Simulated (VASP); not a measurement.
The system is Tb4S.

```xyz
5
Lattice="-3.1840 3.1840 3.1840 3.1840 -3.1840 3.1840 3.1840 3.1840 -3.1840" Properties=species:S:1:pos:R:3 pbc="T T T"
Tb    1.5920    1.5920   -1.5920
Tb   -1.5920    1.5920    1.5920
Tb    1.5920   -1.5920    1.5920
Tb    1.5920    1.5920    1.5920
S     0.0000    0.0000    0.0000
```

The cell was built from a structure type or drawn by symmetry, and may not be a known phase.

```yaml
Program: VASP 6.6.1
Task: relaxation of cell and atoms
Functional: PBE
Potentials_or_basis: VASP PAW PBE potentials, release 64 (Tb_3, S), 4f in core
Cutoff: 500 eV
k_mesh: 4 × 4 × 4
Occupations: gaussian, width 0.1 eV
Spin: no spin polarisation
```

At the start: pressure 6.6 GPa; volume 25.82 Å³/atom.

Problem. Where does the relaxation end?

Solution. Over 3 steps the energy falls by 56.7 meV/atom and the volume is 28.86 Å³/atom (+11.7 %); space group Im-3m (No. 229, to 0.1 Å) before and after.

Step by step:
```
step  energy change (eV)  largest force (eV/Å)  pressure (GPa)  volume (Å³)
   1              0.0000                0.0000            6.61       129.12
   2             -0.2537                0.0000           -1.63       150.06
   3             -0.2837                0.0000            0.03       144.28
```

Final structure:
```xyz
5
Lattice="-3.3041 3.3041 3.3041 3.3041 -3.3041 3.3041 3.3041 3.3041 -3.3041" Properties=species:S:1:pos:R:3 pbc="T T T"
Tb    1.6520    1.6520   -1.6520
Tb   -1.6520    1.6520    1.6520
Tb    1.6520   -1.6520    1.6520
Tb    1.6520    1.6520    1.6520
S     0.0000    0.0000    0.0000
```

Caveat: the run has no spin polarisation.

The PBE cell relaxation behind this (5 atoms in its input) took 34 s of wall time on one MPI rank of Intel Xeon 6975P-C (Granite Rapids). The command was `mpirun -np 1 vasp_std > vasp.out`. The host was shared, so the time is rough.
